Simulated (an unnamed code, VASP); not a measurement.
Two plane-wave programs on SbBr2

```
Sb Br
1.0
     6.45768    0.00000    0.00000
     0.00000    6.45768    0.00000
     0.00000    0.00000    6.45768
Sb Br
2 4
Direct
  0.00000 0.00000 0.00000
  0.50000 0.50000 0.50000
  0.25000 0.25000 0.25000
  0.25000 0.75000 0.75000
  0.75000 0.75000 0.25000
  0.75000 0.25000 0.75000
```

Alike in both runs: functional PBE; k mesh 6 × 6 × 6; occupations gaussian, width 0.1 eV; no spin polarisation.

The unnamed code relaxed the structure, and its values are those at the end. VASP's run is a single point on that final structure, the one shown.

```csv
,VASP,unnamed code
version,VASP 6.6.1,unnamed code
potentials or method,"VASP PAW PBE potentials, release 64 (Sb, Br)","scalar-relativistic, plane waves, PAW"
plane-wave cutoff (eV),520,420
valence electrons in the cell,38,58
```

The unnamed code gave:

| Property | Result |
| --- | --- |
| gap on the k mesh at the Fermi level (eV) | none |
| pressure (GPa) | 0.0 |

Problem. What did VASP give for the same quantities?

Solution. gap on the k mesh at the Fermi level (eV): none; pressure (GPa): -0.1.

A gap of «none» marks a metal or a gap that the smearing closes. VASP's potentials hold 38 valence electrons a cell and the unnamed code's 58, so a difference there can come from the potentials and not from the codes.

Neither program's run includes spin-orbit coupling.

Run times:

|  | unnamed code | VASP |
| --- | --- | --- |
| wall time | 23 s | not given |
| run on | 1 thread | 1 core |
| processor | Intel Xeon 6975P-C (Granite Rapids) | Intel Xeon Platinum 8488C (Sapphire Rapids) |
| launch command | `dft run input.yaml --threads 1 --pin off --max-ram 2560MiB --backend cpu --events-out ev --progress --plain --runs-dir out` | `mpirun -np 1 vasp_std > vasp.out` |

Each run was timed once on a host shared with other jobs, which can slow it. The unnamed code's time covers its whole relaxation, of 3 steps. The unnamed code was a development build. These times show the scale of the cost.
